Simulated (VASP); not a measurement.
Input of a VASP 6.6.1 run:

Contents of INCAR:

```
SYSTEM = SnO
  ALGO = Normal
  EDIFF = 1E-8
  ENCUT = 600
  GGA = PE
  GGA_COMPAT = .False.
  IBRION = 8
  ISIF = 2
  ISMEAR = -1
  LASPH = .True.
  LCHARG = .False.
  LREAL = .False.
  LWAVE = .False.
  NBANDS = 17
  NELM = 120
  NSW = 1
  PREC = Accurate
  SIGMA = 0.05
```

The input KPOINTS:

```
k-points
0
Gamma
  9 9 9
  0 0 0
```

File POSCAR:

```
SnO
1.0
    3.1319300000      0.0000000000      0.0000000000
    0.0000000000      3.1319300000      0.0000000000
    0.0000000000      0.0000000000      3.1319300000
Sn O
1 1
Direct
    0.0000000000      0.0000000000      0.0000000000
    0.5000000000      0.5000000000      0.5000000000
```

Potentials or basis: VASP PAW PBE potentials, release 64 (Sn_d, O).

The run is started by

```sh
$ cat potpaw_PBE.64/Sn_d/POTCAR potpaw_PBE.64/O/POTCAR > POTCAR
$ mpirun -np 1 vasp_std > vasp.out
```

Q: Predict the highest phonon frequency at Γ, LO-TO splitting left out.

A: 0 cm⁻¹.

Q: Predict the most unstable mode.

A: 265i cm⁻¹.

Phonon frequencies in cm⁻¹ (negative: imaginary):
```csv
q point,frequencies
"(0.000, 0.000, 0.000)",-265 -265 -265 0 0 0
```

Caveat: some modes are imaginary.

Timing: the PBE phonon run behind this took 3.4 min (wall time) on one MPI rank of Intel Xeon (Emerald Rapids). The host was shared with other jobs.
